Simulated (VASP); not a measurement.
Runs of VASP 6.6.1 on Na. The structure is that of space group P6_3/mmc (No. 194), or close to it. The cells are those of the table. This isn't the form of Na at room conditions, which is bcc.

| cell | gap on the mesh (eV) | pressure (GPa) |
| --- | --- | --- |
| a = 3.822, b = 3.822, c = 12.415 Å, angles 90.0, 90.0, 120.0°, 4 atoms | none | (a) |
| a = 3.725, b = 3.725, c = 12.100 Å, angles 90.0, 90.0, 120.0°, 4 atoms | none | 0.0 |
| a = 3.675, b = 3.675, c = 11.937 Å, angles 90.0, 90.0, 120.0°, 4 atoms | none | 0.4 |
| a = 3.868, b = 3.868, c = 12.566 Å, angles 90.0, 90.0, 120.0°, 4 atoms | none | (b) |
| a = 3.774, b = 3.774, c = 12.260 Å, angles 90.0, 90.0, 120.0°, 4 atoms | none | -0.3 |

Alike in all rows: task single point; level PBEsol; potentials or basis VASP PAW PBE potentials, release 64 (Na_pv); no spin polarisation; k mesh 11 × 11 × 3; cutoff (eV) 520; smearing fermi-dirac 0.1 eV.

Problem. Estimate the missing entries.

Solution. (a) -0.5; (b) -0.7.

Caveats: the PAW data sets were made with another functional, which shifts forces and pressure a little.

A gap of «none» marks levels without a gap at the run's occupations.

Run times: 5 timed runs behind this (PBEsol single point; inputs of 4 atoms) took 53 to 78 s of wall time each (median 60 s), on one MPI rank of Intel Xeon Platinum 8488C (Sapphire Rapids). Launch command: `mpirun -np 1 vasp_std > vasp.out`. The hosts were shared with other jobs, which can slow a run.
